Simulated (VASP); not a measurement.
# In3PdC (Pm-3m) in VASP: notebook

The runs below take In3PdC through single point, relaxation of cell and atoms, with PBE.

Program: VASP 6.6.1. These are calculated values, not measurements. Logs are shortened: lines on timing, memory, paths and dates and some standing lists are left out, and cuts for length are marked.

### Step 1. The cell of the first run

It takes space group Pm-3m (No. 221, cubic). The conventional cell has a = 5.097 Å, b = 5.097 Å, c = 5.097 Å, α = 90.00°, β = 90.00°, γ = 90.00°. Within 3.4 Å of In (site symmetry 4/mmm) lie 2 Pd at 2.55 Å. Pd (site symmetry m-3m) has 6 In at 2.55 Å within 3.4 Å. Within 4.7 Å of C (site symmetry m-3m) lie 12 In at 3.60 Å and 8 Pd at 4.41 Å.

The cell was generated, and may not be a known phase.

### Step 2. Single point, PBE

The input, INCAR:

```
PREC = Accurate
ENCUT = 520
EDIFF = 1E-7
ISMEAR = 0
SIGMA = 0.1
LREAL = False
LASPH = True
NELM = 100
ALGO = Normal
ISIF = 2
LWAVE = False
LCHARG = False
GGA = PE
NBANDS = 34
```

The input, KPOINTS:

```
regular mesh
0
Gamma
  8 8 8
```

The input, POSCAR:

```
In3PdC
1.0
    5.0969016028      0.0000000000      0.0000000000
    0.0000000000      5.0969016028      0.0000000000
    0.0000000000      0.0000000000      5.0969016028
In Pd C
3 1 1
Direct
    0.5000000000      0.0000000000      0.0000000000
    0.0000000000      0.5000000000      0.0000000000
    0.0000000000      0.0000000000      0.5000000000
    0.0000000000      0.0000000000      0.0000000000
    0.5000000000      0.5000000000      0.5000000000
```

Potentials or basis: VASP PAW PBE potentials, release 64 (In_d, Pd, C).

Command:

```bash
$ cat potpaw_PBE.64/In_d/POTCAR potpaw_PBE.64/Pd/POTCAR potpaw_PBE.64/C/POTCAR > POTCAR
$ mpirun -np 1 vasp_std > vasp.out
```

OUTCAR:

```text
PREC = Accurate
   ENCUT = 520
   EDIFF = 1E-7
   ISMEAR = 0
   LREAL = False
   LASPH = True
   NELM = 100
   ISIF = 2
   GGA = PE

 ion  position               nearest neighbor table
   1  0.500  0.000  0.000-   4 2.55   4 2.55   2 3.60   3 3.60   2 3.60   2 3.60   3 3.60   3 3.60
                             3 3.60   2 3.60
   2  0.000  0.500  0.000-   4 2.55   4 2.55   1 3.60   3 3.60   1 3.60   3 3.60   3 3.60   3 3.60
                             1 3.60   1 3.60
   3  0.000  0.000  0.500-   4 2.55   4 2.55   1 3.60   1 3.60   2 3.60   2 3.60   2 3.60   2 3.60
                             1 3.60   1 3.60
   4  0.000  0.000  0.000-   1 2.55   2 2.55   3 2.55   3 2.55   2 2.55   1 2.55
   5  0.500  0.500  0.500-

  LATTYP: Found a simple cubic cell.
 ALAT       =     5.0969016028

  Lattice vectors:

 A1 = (   5.0969016028,   0.0000000000,   0.0000000000)
 A2 = (   0.0000000000,   5.0969016028,   0.0000000000)
 A3 = (   0.0000000000,   0.0000000000,   5.0969016028)

Analysis of symmetry for initial positions (statically):
=====================================================================
 Subroutine PRICEL returns:
 Original cell was already a primitive cell.

 Routine SETGRP: Setting up the symmetry group for a
 simple cubic supercell.

 Subroutine GETGRP returns: Found 48 space group operations
 (whereof 48 operations were pure point group operations)
 out of a pool of 48 trial point group operations.

The static configuration has the point symmetry O_h .

Analysis of symmetry for dynamics (positions and initial velocities):
=====================================================================
 Subroutine PRICEL returns:
 Original cell was already a primitive cell.

 Routine SETGRP: Setting up the symmetry group for a
 simple cubic supercell.

 Subroutine GETGRP returns: Found 48 space group operations
 (whereof 48 operations were pure point group operations)
 out of a pool of 48 trial point group operations.

The dynamic configuration has the point symmetry O_h .

 Subroutine INISYM returns: Found 48 space group operations
 (whereof 48 operations are pure point group operations),
 and found     1 'primitive' translations

----------------------------------------------------------------------------------------

                                     Primitive cell

  volume of cell :     132.4094

  direct lattice vectors                    reciprocal lattice vectors
     5.096901603  0.000000000  0.000000000     0.196197627  0.000000000  0.000000000
     0.000000000  5.096901603  0.000000000     0.000000000  0.196197627  0.000000000
     0.000000000  0.000000000  5.096901603     0.000000000  0.000000000  0.196197627

  length of vectors
     5.096901603  5.096901603  5.096901603     0.196197627  0.196197627  0.196197627

  position of ions in fractional coordinates (direct lattice)
     0.500000000  0.000000000  0.000000000
     0.000000000  0.500000000  0.000000000
     0.000000000  0.000000000  0.500000000
     0.000000000  0.000000000  0.000000000
     0.500000000  0.500000000  0.500000000

  ion indices of the primitive-cell ions
   primitive index   ion index
                 1           1
                 2           2
                 3           3
                 4           4
                 5           5

----------------------------------------------------------------------------------------

 KPOINTS: regular mesh

Automatic generation of k-mesh.
 Grid dimensions read from file:
 generate k-points for:    8    8    8

 Generating k-lattice:

  Cartesian coordinates                     Fractional coordinates (reciprocal lattice)
     0.024524703  0.000000000  0.000000000     0.125000000  0.000000000  0.000000000
     0.000000000  0.024524703  0.000000000     0.000000000  0.125000000  0.000000000
     0.000000000  0.000000000  0.024524703     0.000000000  0.000000000  0.125000000

  Length of vectors
     0.024524703  0.024524703  0.024524703

  Shift w.r.t. Gamma in fractional coordinates (k-lattice)
     0.000000000  0.000000000  0.000000000

 Subroutine IBZKPT returns following result:
 ===========================================

 Found     35 irreducible k-points:

 Following reciprocal coordinates:
            Coordinates               Weight
  0.000000  0.000000  0.000000      1.000000
  0.125000  0.000000  0.000000      6.000000
  0.250000  0.000000  0.000000      6.000000
  0.375000  0.000000  0.000000      6.000000
  0.500000  0.000000  0.000000      3.000000
  0.125000  0.125000  0.000000     12.000000
[... 16 lines left out ...]
  0.375000  0.375000  0.125000     24.000000
  0.500000  0.375000  0.125000     24.000000
 [... further k-points ...]
   k-points           NKPTS =     35   k-points in BZ     NKDIM =     35   number of bands    NBANDS=     34
   number of dos      NEDOS =    301   number of ions     NIONS =      5
   total plane-waves  NPLWV =  64000
   dimension x,y,z NGX =    40 NGY =   40 NGZ =   40
   dimension x,y,z NGXF=    80 NGYF=   80 NGZF=   80
   ions per type =               3   1   1
   NGX,Y,Z   is equivalent  to a cutoff of  13.05, 13.05, 13.05 a.u.
   NGXF,Y,Z  is equivalent  to a cutoff of  26.09, 26.09, 26.09 a.u.
 SYSTEM =  unknown system
   PREC   = accura    normal or accurate (medium, high low for compatibility)
   ISTART =      0    job   : 0-new  1-cont  2-samecut
   ICHARG =      2    charge: 1-file 2-atom 10-const
   ISPIN  =      1    spin polarized calculation?
   LNONCOLLINEAR =      F non collinear calculations
   LSORBIT =      F    spin-orbit coupling
   LASPH  =      T    aspherical Exc in radial PAW
   ENCUT  =  520.0 eV  38.22 Ry    6.18 a.u.   9.48  9.48  9.48*2*pi/ulx,y,z
   NELM   =    100;   NELMIN=  2; NELMDL= -5     # of ELM steps
   EDIFF  = 0.1E-06   stopping-criterion for ELM
   LREAL  =      F    real-space projection
   EDIFFG = 0.1E-05   stopping-criterion for IOM
   NSW    =      0    number of steps for IOM
   IBRION =     -1    ionic relax: 0-MD 1-quasi-New 2-CG
   NFREE  =      0    steps in history (QN), initial steepest desc. (CG)
   ISIF   =      2    stress and relaxation
   ISYM   =      2    0-nonsym 1-usesym 2-fastsym
   POTIM  = 0.5000    time-step for ionic-motion
   TEBEG  =    0.0;   TEEND  =   0.0 temperature during run
   PSTRESS=    0.0 pullay stress
   NELECT =      53.0000    total number of electrons
   NUPDOWN=      -1.0000    fix difference up-down
   EMIN   =  10.00;   EMAX   =-10.00  energy-range for DOS
   EFERMI =   0.00;   METHOD = LEGACY
   ISMEAR =     0;   SIGMA  =   0.10  broadening in eV -4-tet -1-fermi 0-gaus
   EFERMI_NEDOS =   21; number of points for ismear=-14 and -15
   IALGO  =     38    algorithm
   IMIX   =      4    mixing-type and parameters
     AMIX     =   0.40;   BMIX     =  1.00
     AMIX_MAG =   1.60;   BMIX_MAG =  1.00
  volume/ion in A,a.u.               =      26.48       178.71
  Fermi-wavevector in a.u.,A,eV,Ry     =   1.206500  2.279954 19.805204  1.455641
  Thomas-Fermi vector in A             =   2.342165
   LORBIT       =      0    0 simple, 1 ext, 2 COOP (PROOUT), +10 PAW based schemes
   GGA     = PE    functional components
   LHFCALC =     F    Hartree Fock is set to
   AEXX    =    0.0000 exact exchange contribution
   IVDW    =     0    specifies the selected vdW correction
   LEPSILON=     F    determine dielectric tensor
   LRPA    =     F    only Hartree local field effects (RPA)
 non-spin polarized calculation
 Gauss-broadening in eV      SIGMA  =   0.10
  energy-cutoff  :      520.00
  volume of cell :      132.41
 maximum number of plane-waves:      3608
 NGX is ok and might be reduce to    40

 number of electron      52.9999972 magnetization

 Free energy of the ion-electron system (eV)
  ---------------------------------------------------
  ext. energy  EPLUGINS =         0.00000000
  ---------------------------------------------------
  free energy    TOTEN  =       -16.06006629 eV

  energy without entropy =      -16.02369513  energy(sigma->0) =      -16.04188071

 E-fermi :   4.8269     XC(G=0):  -9.3702

 val. band max:        4.8225476161   @ k =   0.2500   0.1250   0.1250
 cond. band min:       4.8364291430   @ k =   0.1250   0.0000   0.0000
 fundamental gap:      0.0138815269
 Fermi energy:         4.8268880568

 k-point     1 :       0.0000    0.0000    0.0000
  band No.  band energies     occupation
      1      -9.9707      2.00000
      2      -9.8812      2.00000
      3      -9.8812      2.00000
      4      -9.8812      2.00000
      5      -9.8652      2.00000
      6      -9.8652      2.00000
[... 26 lines left out ...]
     33       8.6571      0.00000
     34       9.3497      0.00000

 k-point     2 :       0.1250    0.0000    0.0000
  band No.  band energies     occupation
      1      -9.9616      2.00000
      2      -9.8797      2.00000
      3      -9.8691      2.00000
      4      -9.8691      2.00000
      5      -9.8648      2.00000
      6      -9.8548      2.00000
[... 26 lines left out ...]
     33       8.5645      0.00000
     34       9.6691      0.00000

 k-point     3 :       0.2500    0.0000    0.0000
  band No.  band energies     occupation
      1      -9.9459      2.00000
      2      -9.8759      2.00000
      3      -9.8640      2.00000
      4      -9.8351      2.00000
      5      -9.8351      2.00000
      6      -9.8233      2.00000
[... 26 lines left out ...]
     33       8.4493      0.00000
     34       9.8114      0.00000
[... 704 lines left out ...]
 k-point    23 :       0.3750    0.3750    0.1250
  band No.  band energies     occupation
      1      -9.8858      2.00000
      2      -9.8163      2.00000
      3      -9.7999      2.00000
      4      -9.7888      2.00000
      5      -9.7841      2.00000
      6      -9.7652      2.00000
[... 26 lines left out ...]
     33       9.0729      0.00000
     34       9.5178      0.00000

 k-point    24 :       0.5000    0.3750    0.1250
  band No.  band energies     occupation
      1      -9.8837      2.00000
      2      -9.8098      2.00000
      3      -9.8011      2.00000
      4      -9.7849      2.00000
      5      -9.7667      2.00000
      6      -9.7597      2.00000
[... 26 lines left out ...]
     33       9.0631      0.00000
     34       9.3057      0.00000

 [... further k-points ...]

------------------------ aborting loop because EDIFF is reached ----------------------------------------

  FORCE on cell =-STRESS in cart. coord.  units (eV):
  Direction    XX          YY          ZZ          XY          YZ          ZX
  --------------------------------------------------------------------------------------
  -------------------------------------------------------------------------------------
  Total       -0.0220954     -0.0220954     -0.0220954     -0.0000000     -0.0000000      0.0000000
  in kB       -0.2673584     -0.2673584     -0.2673584     -0.0000000     -0.0000000      0.0000000
  external PRESSURE =      -0.2673584 kB  Pullay stress =       0.0000000 kB

 VOLUME and BASIS-vectors are now :
 -----------------------------------------------------------------------------
  energy-cutoff  :      520.00
  volume of cell :      132.41
      direct lattice vectors                 reciprocal lattice vectors
     5.096901603  0.000000000  0.000000000     0.196197627  0.000000000  0.000000000
     0.000000000  5.096901603  0.000000000     0.000000000  0.196197627  0.000000000
     0.000000000  0.000000000  5.096901603     0.000000000  0.000000000  0.196197627

 POSITION                                       TOTAL-FORCE (eV/Angst)
 -----------------------------------------------------------------------------------
      2.54845      0.00000      0.00000         0.000000      0.000000      0.000000
      0.00000      2.54845      0.00000         0.000000      0.000000      0.000000
      0.00000      0.00000      2.54845         0.000000      0.000000      0.000000
      0.00000      0.00000      0.00000         0.000000      0.000000      0.000000
      2.54845      2.54845      2.54845         0.000000      0.000000      0.000000
 -----------------------------------------------------------------------------------
    total drift:                               -0.000000      0.000000     -0.000000

  FREE ENERGIE OF THE ION-ELECTRON SYSTEM (eV)
  ---------------------------------------------------
  free  energy   TOTEN  =       -16.0600662942 eV

  energy  without entropy=      -16.0236951336  energy(sigma->0) =      -16.04188071
```

It took 63 s on 1 thread of Intel Xeon 6975P-C (Granite Rapids), shared host; peak memory 0.33 GiB.

What came out:

| Quantity | Value |
| --- | --- |
| Free energy | -16.0601 eV |
| Pressure | 0.0 GPa |
| Band gap on the k mesh | zero (an odd number of electrons rules out a gap without spin polarisation) |

Levels at points of the mesh, in eV from the Fermi level:
| k point | band 24 | band 25 | band 26 | band 27 | band 28 | band 29 | band 30 | band 31 |
| --- | --- | --- | --- | --- | --- | --- | --- | --- |
| (0.00, 0.00, 0.00) | -1.76 | -1.76 | -0.02 | -0.02 | 0.85 | 0.85 | 0.85 | 3.83 |
| (0.50, 0.00, 0.00) | -0.43 | -0.43 | -0.25 | -0.25 | 0.06 | 0.29 | 2.05 | 3.27 |
| (0.50, 0.50, 0.00) | -3.77 | -0.01 | 0.09 | 0.09 | 0.53 | 0.69 | 2.00 | 2.91 |
| (0.50, 0.50, 0.50) | -4.28 | -4.26 | -1.31 | -1.31 | -1.31 | 2.70 | 2.70 | 2.70 |

Caveat: spin-orbit coupling is left out, which moves the levels of the heavy elements.

### Step 3. Relaxation of cell and atoms, PBE

This run uses another cell than the first one, of 26.25 Å³/atom.

The input, INCAR:

```
SYSTEM = In3PdC
  PREC = Accurate
  ENCUT = 600
  EDIFF = 1E-7
  ISMEAR = 0
  SIGMA = 0.1
  LREAL = .FALSE.
  LASPH = .TRUE.
  NELM = 100
  ALGO = Normal
  ISIF = 3
  LWAVE = .FALSE.
  LCHARG = .FALSE.
  GGA = PE
  IBRION = 2
  NSW = 100
  EDIFFG = -0.01
```

The input, KPOINTS:

```
Automatic mesh
0
G
  8 8 8
  0 0 0
```

POSCAR: that of step 2 with these lines changed.

```diff
@@ -2,5 +2,5 @@
 1.0
-    5.0969016028      0.0000000000      0.0000000000
-    0.0000000000      5.0969016028      0.0000000000
-    0.0000000000      0.0000000000      5.0969016028
+    5.0819134311      0.0000000000      0.0000000000
+    0.0000000000      5.0819134311      0.0000000000
+    0.0000000000      0.0000000000      5.0819134311
 In Pd C
```

Potentials or basis: VASP PAW PBE potentials, release 64 (In_d, Pd, C).

Command:

```bash
$ cat potpaw_PBE.64/In_d/POTCAR potpaw_PBE.64/Pd/POTCAR potpaw_PBE.64/C/POTCAR > POTCAR
$ mpirun -np 1 vasp_std > vasp.out
```

Wall time 3 min (1 thread of Intel Xeon 6975P-C (Granite Rapids), shared host); peak memory 0.38 GiB.

Results (log left out):

* Free energy: -16.0598 eV
* Relaxed volume: 26.48 Å³/atom
* Relaxed cell: a = 5.097 Å, b = 5.097 Å, c = 5.097 Å, α = 90.00°, β = 90.00°, γ = 90.00°
* Space group after relaxing (to 0.1 Å): Pm-3m (No. 221)
* Energy gained by relaxing: 0.3 meV/atom
* Ionic steps: 3
* Pressure after relaxing: 0.0 GPa
* Band gap on the k mesh: zero (an odd number of electrons rules out a gap without spin polarisation)

The path:
| step | energy change (eV) | largest force (eV/Å) | pressure (GPa) | volume (Å³) |
| --- | --- | --- | --- | --- |
| 1 | 0.0000 | 0.0000 | 0.43 | 131.24 |
| 2 | -0.0015 | 0.0000 | -0.06 | 132.57 |
| 3 | -0.0015 | 0.0000 | 0.00 | 132.40 |

Final structure:
```xyz
5
Lattice="5.0968 0.0000 0.0000 0.0000 5.0968 0.0000 0.0000 0.0000 5.0968" Properties=species:S:1:pos:R:3 pbc="T T T"
In    2.5484    0.0000    0.0000
In    0.0000    2.5484    0.0000
In    0.0000    0.0000    2.5484
Pd    0.0000    0.0000    0.0000
C     2.5484    2.5484    2.5484
```

Levels at points of the mesh, in eV from the Fermi level:
| k point | band 24 | band 25 | band 26 | band 27 | band 28 | band 29 | band 30 | band 31 |
| --- | --- | --- | --- | --- | --- | --- | --- | --- |
| (0.00, 0.00, 0.00) | -1.76 | -1.76 | -0.02 | -0.02 | 0.85 | 0.85 | 0.85 | 3.83 |
| (0.50, 0.00, 0.00) | -0.43 | -0.43 | -0.25 | -0.25 | 0.06 | 0.29 | 2.05 | 3.27 |
| (0.50, 0.50, 0.00) | -3.77 | -0.01 | 0.09 | 0.09 | 0.53 | 0.69 | 2.00 | 2.91 |
| (0.50, 0.50, 0.50) | -4.28 | -4.26 | -1.31 | -1.31 | -1.31 | 2.70 | 2.70 | 2.70 |

Caveat: spin-orbit coupling is left out, which moves the levels of the heavy elements.

[end of part 1 of 2]

The gap in the log of VASP goes by the Fermi energy; the results here count the filled bands.